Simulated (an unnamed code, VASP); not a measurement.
## One calculation of Sn, two programs

```xyz
1
Lattice="-1.9231 1.9231 1.9231 1.9231 -1.9231 1.9231 1.9231 1.9231 -1.9231" Properties=species:S:1:pos:R:3 pbc="T T T"
Sn    0.0000    0.0000    0.0000
```

Change from the starting cell: strain +0.015 along x and y, +0.015 along z, atoms carried along.

Alike in both runs: task single point; functional r2SCAN; k mesh 18 × 18 × 18; occupations gaussian, width 0.15 eV; no spin polarisation.

```csv
,VASP,unnamed code
version,VASP 6.6.1,unnamed code
potentials or method,"VASP PAW PBE potentials, release 64 (Sn_d)","scalar-relativistic, plane waves, PAW"
plane-wave cutoff (eV),520,500
valence electrons in the cell,14,14
```

```tsv
	VASP	unnamed code	unnamed code less VASP
gap on the k mesh at the Fermi level (eV)	none	none	-
pressure (GPa)	-2.4	-2.4	+0.02
```

VASP's potentials were made for PBE, not for r2SCAN. A gap of «none» marks a metal or a gap that the smearing closes.

Time and hardware:

|  | VASP | unnamed code |
| --- | --- | --- |
| wall time | not given | 15 s |
| run on | 1 core | 1 thread |
| processor | AMD EPYC 7R43 (Zen 3) | AMD EPYC (Zen 3) |
| launch command | `mpirun -np 1 vasp_std > vasp.out` | `dft run input.yaml --threads 1 --pin off --max-ram 2560MiB --backend cpu --events-out ev --progress --plain --runs-dir out` |

Each time is that of a single run on a shared host, so it is rough. A run may also have computed things that aren't shown. The unnamed code was a development build.
